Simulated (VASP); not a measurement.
# Si (P6_3/mmc) in VASP: further runs

The runs below take Si through single point, with r2SCAN.

Everything below comes from runs of VASP 6.6.1. Logs are shortened: lines on timing, memory, paths and dates and some standing lists are left out, and cuts for length are marked.

### 1 The cell of the first run

The structure is hexagonal, space group P6_3/mmc (No. 194). The conventional cell has a = 3.775 Å, b = 3.775 Å, c = 6.373 Å, α = 90.00°, β = 90.00°, γ = 120.00°. Si (site symmetry 3m) has 4 Si at 2.33 to 2.37 Å within 3.1 Å.

This isn't the form of Si at room conditions, which is diamond.

### 2 Single point, r2SCAN

Contents of POSCAR:

```
Si
1.0
    3.7745639997      0.0000000000      0.0000000000
   -1.8872819998      3.2688683119      0.0000000000
    0.0000000000      0.0000000000      6.3726961364
Si
4
Direct
    0.3333333333      0.6666666667      0.0013916822
    0.6666666667      0.3333333333      0.5013916822
    0.3333333333      0.6666666667      0.3726083178
    0.6666666667      0.3333333333      0.8726083178
```

Contents of INCAR.step1:

```
SYSTEM = Si
PREC = Accurate
ENCUT = 550
ISMEAR = 0
SIGMA = 0.01
LREAL = .False.
LASPH = .True.
NELM = 120
NBANDS = 16
GGA = PE
ALGO = Normal
EDIFF = 1E-5
LWAVE = .True.
LCHARG = .False.
GGA_COMPAT = .False.
```

Contents of INCAR.step2:

```
SYSTEM = Si
PREC = Accurate
ENCUT = 550
EDIFF = 1E-6
ISMEAR = 0
SIGMA = 0.01
LREAL = .False.
LASPH = .True.
NELM = 120
ALGO = Normal
ISIF = 2
LWAVE = .False.
LCHARG = .False.
METAGGA = R2SCAN
LMIXTAU = .True.
NBANDS = 16
ISTART = 1
GGA_COMPAT = .False.
```

Contents of KPOINTS:

```
Automatic mesh
0
Gamma
  9 9 4
  0 0 0
```

Potentials or basis: VASP PAW PBE potentials, release 64 (Si).

Command:

```bash
$ cat potpaw_PBE.64/Si/POTCAR > POTCAR
$ cp INCAR.step1 INCAR
$ mpirun -np 1 vasp_std > vasp.out
$ cp INCAR.step2 INCAR
$ mpirun -np 1 vasp_std > vasp.out
```

OUTCAR:

```text
SYSTEM = Si
   PREC = Accurate
   ENCUT = 550
   EDIFF = 1E-6
   ISMEAR = 0
   LREAL = .False.
   LASPH = .True.
   NELM = 120
   ISIF = 2
   METAGGA = R2SCAN
   ISTART = 1

 ion  position               nearest neighbor table
   1  0.333  0.667  0.001-   4 2.33   4 2.33   4 2.33   3 2.37
   2  0.667  0.333  0.501-   3 2.33   3 2.33   3 2.33   4 2.37
   3  0.333  0.667  0.373-   2 2.33   2 2.33   2 2.33   1 2.37
   4  0.667  0.333  0.873-   1 2.33   1 2.33   1 2.33   2 2.37

  LATTYP: Found a hexagonal cell.
 ALAT       =     3.7745639997
 C/A-ratio  =     1.6883264231

  Lattice vectors:

 A1 = (   3.7745639997,   0.0000000000,   0.0000000000)
 A2 = (  -1.8872819998,   3.2688683119,   0.0000000000)
 A3 = (   0.0000000000,   0.0000000000,   6.3726961364)

Analysis of symmetry for initial positions (statically):
=====================================================================
 Subroutine PRICEL returns:
 Original cell was already a primitive cell.

 Routine SETGRP: Setting up the symmetry group for a
 hexagonal supercell.

 Subroutine GETGRP returns: Found 24 space group operations
 (whereof  6 operations were pure point group operations)
 out of a pool of 24 trial point group operations.

The static configuration has the point symmetry C_3v.
 The point group associated with its full space group is D_6h.

Analysis of symmetry for dynamics (positions and initial velocities):
=====================================================================
 Subroutine PRICEL returns:
 Original cell was already a primitive cell.

 Routine SETGRP: Setting up the symmetry group for a
 hexagonal supercell.

 Subroutine GETGRP returns: Found 24 space group operations
 (whereof  6 operations were pure point group operations)
 out of a pool of 24 trial point group operations.

The dynamic configuration has the point symmetry C_3v.
 The point group associated with its full space group is D_6h.

 Subroutine INISYM returns: Found 24 space group operations
 (whereof  6 operations are pure point group operations),
 and found     1 'primitive' translations

----------------------------------------------------------------------------------------

                                     Primitive cell

  volume of cell :      78.6298

  direct lattice vectors                    reciprocal lattice vectors
     3.774564000  0.000000000  0.000000000     0.264931261  0.152958135  0.000000000
    -1.887282000  3.268868312  0.000000000     0.000000000  0.305916270  0.000000000
     0.000000000  0.000000000  6.372696136     0.000000000  0.000000000  0.156919454

  length of vectors
[... 92 lines left out ...]
   ISIF   =      2    stress and relaxation
   ISYM   =      2    0-nonsym 1-usesym 2-fastsym
   POTIM  = 0.5000    time-step for ionic-motion
   TEBEG  =    0.0;   TEEND  =   0.0 temperature during run
   PSTRESS=    0.0 pullay stress
   NELECT =      16.0000    total number of electrons
   NUPDOWN=      -1.0000    fix difference up-down
   EMIN   =  10.00;   EMAX   =-10.00  energy-range for DOS
   EFERMI =   0.00;   METHOD = LEGACY
   ISMEAR =     0;   SIGMA  =   0.01  broadening in eV -4-tet -1-fermi 0-gaus
   EFERMI_NEDOS =   21; number of points for ismear=-14 and -15
   IALGO  =     38    algorithm
   IMIX   =      4    mixing-type and parameters
     AMIX     =   0.40;   BMIX     =  1.00
     AMIX_MAG =   1.60;   BMIX_MAG =  1.00
  volume/ion in A,a.u.               =      19.66       132.66
  Fermi-wavevector in a.u.,A,eV,Ry     =   0.962910  1.819636 12.615262  0.927196
  Thomas-Fermi vector in A             =   2.092410
   LORBIT       =      0    0 simple, 1 ext, 2 COOP (PROOUT), +10 PAW based schemes
   METAGGA = R2SCAN    functional components
   LHFCALC =     F    Hartree Fock is set to
   AEXX    =    0.0000 exact exchange contribution
   IVDW    =     0    specifies the selected vdW correction
   LEPSILON=     F    determine dielectric tensor
   LRPA    =     F    only Hartree local field effects (RPA)
 non-spin polarized calculation
 Gauss-broadening in eV      SIGMA  =   0.01
  energy-cutoff  :      550.00
  volume of cell :       78.63
 maximum number of plane-waves:      2319
 NGX is ok and might be reduce to    30

 number of electron      15.9999999 magnetization

 Free energy of the ion-electron system (eV)
  ---------------------------------------------------
  ext. energy  EPLUGINS =         0.00000000
  ---------------------------------------------------
  free energy    TOTEN  =       -35.02217701 eV

  energy without entropy =      -35.02217701  energy(sigma->0) =      -35.02217701

 E-fermi :   6.3307     XC(G=0):  -9.9265

 val. band max:        6.2652022979   @ k =   0.0000   0.0000   0.0000
 cond. band min:       6.9307922088   @ k =   0.4444   0.0000   0.0000
 fundamental gap:      0.6655899109
 Fermi energy:         6.3306943211

 k-point     1 :       0.0000    0.0000    0.0000
  band No.  band energies     occupation
      1      -6.7436      2.00000
      2      -4.3962      2.00000
      3      -1.4906      2.00000
      4       4.7030      2.00000
      5       4.7030      2.00000
      6       5.6766      2.00000
[... 433 lines left out ...]
      3      -1.1871      2.00000
      4      -1.1871      2.00000
      5       0.8685      2.00000
      6       2.1309      2.00000
[... 8 lines left out ...]
     15      13.1904      0.00000
     16      13.6373      0.00000

 [... further k-points ...]

------------------------ aborting loop because EDIFF is reached ----------------------------------------

  FORCE on cell =-STRESS in cart. coord.  units (eV):
  Direction    XX          YY          ZZ          XY          YZ          ZX
  --------------------------------------------------------------------------------------
  -------------------------------------------------------------------------------------
  Total        1.7572658      1.7572658     -0.1326667      0.0000000      0.0000000      0.0000000
  in kB       35.8063964     35.8063964     -2.7032427      0.0000000      0.0000000      0.0000000
  external PRESSURE =      22.9698500 kB  Pullay stress =       0.0000000 kB

 VOLUME and BASIS-vectors are now :
 -----------------------------------------------------------------------------
  energy-cutoff  :      550.00
  volume of cell :       78.63
      direct lattice vectors                 reciprocal lattice vectors
     3.774564000  0.000000000  0.000000000     0.264931261  0.152958135  0.000000000
    -1.887282000  3.268868312  0.000000000     0.000000000  0.305916270  0.000000000
     0.000000000  0.000000000  6.372696136     0.000000000  0.000000000  0.156919454

 POSITION                                       TOTAL-FORCE (eV/Angst)
 -----------------------------------------------------------------------------------
     -0.00000      2.17925      0.00887         0.000000     -0.000000     -0.003518
      1.88728      1.08962      3.19522        -0.000000      0.000000     -0.003518
     -0.00000      2.17925      2.37452         0.000000     -0.000000      0.003518
      1.88728      1.08962      5.56087        -0.000000      0.000000      0.003518
 -----------------------------------------------------------------------------------
    total drift:                               -0.000000     -0.000000      0.000119

  FREE ENERGIE OF THE ION-ELECTRON SYSTEM (eV)
  ---------------------------------------------------
  free  energy   TOTEN  =       -35.0221770121 eV

  energy  without entropy=      -35.0221770121  energy(sigma->0) =      -35.02217701
```

OUTCAR.step1:

```text
SYSTEM = Si
   PREC = Accurate
   ENCUT = 550
   ISMEAR = 0
   LREAL = .False.
   LASPH = .True.
   NELM = 120
[... 687 lines left out ...]
      1.88728      1.08962      3.19522         0.000000     -0.000000      0.008871
     -0.00000      2.17925      2.37452        -0.000000      0.000000     -0.008871
      1.88728      1.08962      5.56087         0.000000     -0.000000     -0.008871
 -----------------------------------------------------------------------------------
    total drift:                               -0.000000     -0.000000      0.000002

  FREE ENERGIE OF THE ION-ELECTRON SYSTEM (eV)
  ---------------------------------------------------
  free  energy   TOTEN  =       -21.6076965450 eV

  energy  without entropy=      -21.6076965450  energy(sigma->0) =      -21.60769654
```

OSZICAR.step1:

```text
N       E                     dE             d eps       ncg     rms          rms(c)
DAV:   1     0.264275249398E+02    0.26428E+02   -0.61920E+03  1152   0.856E+02
DAV:   2    -0.201845284948E+02   -0.46612E+02   -0.42399E+02  1544   0.122E+02
DAV:   3    -0.219804291122E+02   -0.17959E+01   -0.17830E+01  1584   0.227E+01
DAV:   4    -0.220011193051E+02   -0.20690E-01   -0.20687E-01  1400   0.314E+00
DAV:   5    -0.220014677234E+02   -0.34842E-03   -0.34841E-03  1608   0.387E-01    0.707E+00
DAV:   6    -0.217273638651E+02    0.27410E+00   -0.11439E-01  1376   0.162E+00    0.431E+00
DAV:   7    -0.216051450274E+02    0.12222E+00   -0.23605E-01  1408   0.242E+00    0.275E-01
DAV:   8    -0.216071524760E+02   -0.20074E-02   -0.17897E-02  1336   0.702E-01    0.120E-01
DAV:   9    -0.216075435620E+02   -0.39109E-03   -0.61731E-04  1592   0.147E-01    0.878E-02
DAV:  10    -0.216076875238E+02   -0.14396E-03   -0.13858E-04  1344   0.595E-02    0.178E-02
DAV:  11    -0.216076965450E+02   -0.90211E-05   -0.15990E-05  1432   0.215E-02
   1 F= -.21607697E+02 E0= -.21607697E+02  d E =-.716031E-12
```

Wall time 2.3 min (1 thread of Intel Xeon 8481C, shared host); peak memory 0.21 GiB.

Results:

- Free energy: -35.0222 eV
- Pressure: 2.3 GPa
- Largest force: 0.004 eV/Å
- Band gap on the k mesh: 0.67 eV (least direct gap 1.65 eV)

Forces in eV/Å, atoms in the order of the input:
```
Si   0.000  0.000 -0.004
Si   0.000  0.000 -0.004
Si   0.000  0.000  0.004
Si   0.000  0.000  0.004
```

Levels at points of the mesh, in eV from the valence-band top:
| k point | band 5 | band 6 | band 7 | band 8 | band 9 | band 10 | band 11 | band 12 |
| --- | --- | --- | --- | --- | --- | --- | --- | --- |
| (0.00, 0.00, 0.00) | -1.56 | -0.59 | 0.00 | 0.00 | 1.65 | 2.21 | 2.21 | 2.21 |
| (0.00, 0.00, 0.50) | -0.95 | -0.95 | -0.95 | -0.95 | 2.36 | 2.36 | 3.22 | 3.22 |

Caveat: the PAW data sets were made with another functional, which shifts forces and pressure a little.

### 3 Single point, r2SCAN (strained cell)

Contents of POSCAR:

```
Si
1.0
    3.7745639997      0.0000000000      0.0000000000
   -1.8872819998      3.2688683119      0.0000000000
    0.0000000000      0.0000000000      6.3579745014
Si
4
Direct
    0.3333333333      0.6666666667      0.0012645069
    0.6666666667      0.3333333333      0.5012645069
    0.3333333333      0.6666666667      0.3727354931
    0.6666666667      0.3333333333      0.8727354931
```

Contents of INCAR.step1:

```
ALGO = Normal
EDIFF = 1E-5
ENCUT = 550
GGA = PE
GGA_COMPAT = F
ISMEAR = 0
LASPH = T
LCHARG = F
LREAL = F
LWAVE = T
NBANDS = 16
NELM = 120
PREC = Accurate
SIGMA = 0.02
```

Contents of INCAR.step2:

```
ALGO = Normal
EDIFF = 1E-6
ENCUT = 550
GGA_COMPAT = F
ISIF = 2
ISMEAR = 0
ISTART = 1
LASPH = T
LCHARG = F
LMIXTAU = T
LREAL = F
LWAVE = F
METAGGA = R2SCAN
NBANDS = 16
NELM = 120
PREC = Accurate
SIGMA = 0.02
```

Contents of KPOINTS:

```
k-points
0
Gamma
  9 9 4
```

Potentials or basis: VASP PAW PBE potentials, release 64 (Si).

Command:

```bash
$ cat potpaw_PBE.64/Si/POTCAR > POTCAR
$ cp INCAR.step1 INCAR
$ mpirun -np 1 vasp_std > vasp.out
$ cp INCAR.step2 INCAR
$ mpirun -np 1 vasp_std > vasp.out
```

OUTCAR:

```text
EDIFF = 1E-6
   ENCUT = 550
   ISIF = 2
   ISMEAR = 0
   ISTART = 1
   LASPH = T
   LREAL = F
   METAGGA = R2SCAN
   NELM = 120
   PREC = Accurate

 ion  position               nearest neighbor table
   1  0.333  0.667  0.001-   4 2.33   4 2.33   4 2.33   3 2.36
   2  0.667  0.333  0.501-   3 2.33   3 2.33   3 2.33   4 2.36
   3  0.333  0.667  0.373-   2 2.33   2 2.33   2 2.33   1 2.36
   4  0.667  0.333  0.873-   1 2.33   1 2.33   1 2.33   2 2.36

[... 657 lines left out ...]

  FORCE on cell =-STRESS in cart. coord.  units (eV):
  Direction    XX          YY          ZZ          XY          YZ          ZX
  --------------------------------------------------------------------------------------
  -------------------------------------------------------------------------------------
  Total        1.8040107      1.8040107      0.1381772      0.0000000      0.0000000      0.0000000
  in kB       36.8439935     36.8439935      2.8220453      0.0000000      0.0000000      0.0000000
  external PRESSURE =      25.5033441 kB  Pullay stress =       0.0000000 kB

 VOLUME and BASIS-vectors are now :
 -----------------------------------------------------------------------------
  energy-cutoff  :      550.00
  volume of cell :       78.45
      direct lattice vectors                 reciprocal lattice vectors
     3.774564000  0.000000000  0.000000000     0.264931261  0.152958135  0.000000000
    -1.887282000  3.268868312  0.000000000     0.000000000  0.305916270  0.000000000
     0.000000000  0.000000000  6.357974501     0.000000000  0.000000000  0.157282795

 POSITION                                       TOTAL-FORCE (eV/Angst)
 -----------------------------------------------------------------------------------
     -0.00000      2.17925      0.00804         0.000000     -0.000000     -0.003349
      1.88728      1.08962      3.18703         0.000000      0.000000     -0.003349
     -0.00000      2.17925      2.36984        -0.000000     -0.000000      0.003349
      1.88728      1.08962      5.54883        -0.000000     -0.000000      0.003349
 -----------------------------------------------------------------------------------
    total drift:                               -0.000000     -0.000000      0.000137

  FREE ENERGIE OF THE ION-ELECTRON SYSTEM (eV)
  ---------------------------------------------------
  free  energy   TOTEN  =       -35.0221838745 eV

  energy  without entropy=      -35.0221838745  energy(sigma->0) =      -35.02218387
```

OUTCAR.step1:

```text
EDIFF = 1E-5
   ENCUT = 550
   GGA = PE
   ISMEAR = 0
[... 688 lines left out ...]
     -0.00000      2.17925      0.00804        -0.000000      0.000000      0.007435
      1.88728      1.08962      3.18703         0.000000      0.000000      0.007435
     -0.00000      2.17925      2.36984        -0.000000      0.000000     -0.007435
      1.88728      1.08962      5.54883         0.000000     -0.000000     -0.007435
 -----------------------------------------------------------------------------------
    total drift:                               -0.000000     -0.000000      0.000002

  FREE ENERGIE OF THE ION-ELECTRON SYSTEM (eV)
  ---------------------------------------------------
  free  energy   TOTEN  =       -21.6060666435 eV

  energy  without entropy=      -21.6060666435  energy(sigma->0) =      -21.60606664
```

Run time: 4.7 min. Hardware: 1 thread of Intel Xeon 8481C, shared host; peak memory 0.21 GiB.

Results:

```yaml
Free_energy: -35.0222 eV
Pressure: 2.6 GPa
Largest_force: 0.003 eV/Å
Band_gap_on_the_k_mesh: 0.65 eV (least direct gap 1.64 eV)
```

Forces in eV/Å, atoms in the order of the input:
```
Si   0.000  0.000 -0.003
Si   0.000  0.000 -0.003
Si   0.000  0.000  0.003
Si   0.000  0.000  0.003
```

Caveat: the cell differs from its parent crystal (strained cell); the PAW data sets were made with another functional, which shifts forces and pressure a little.
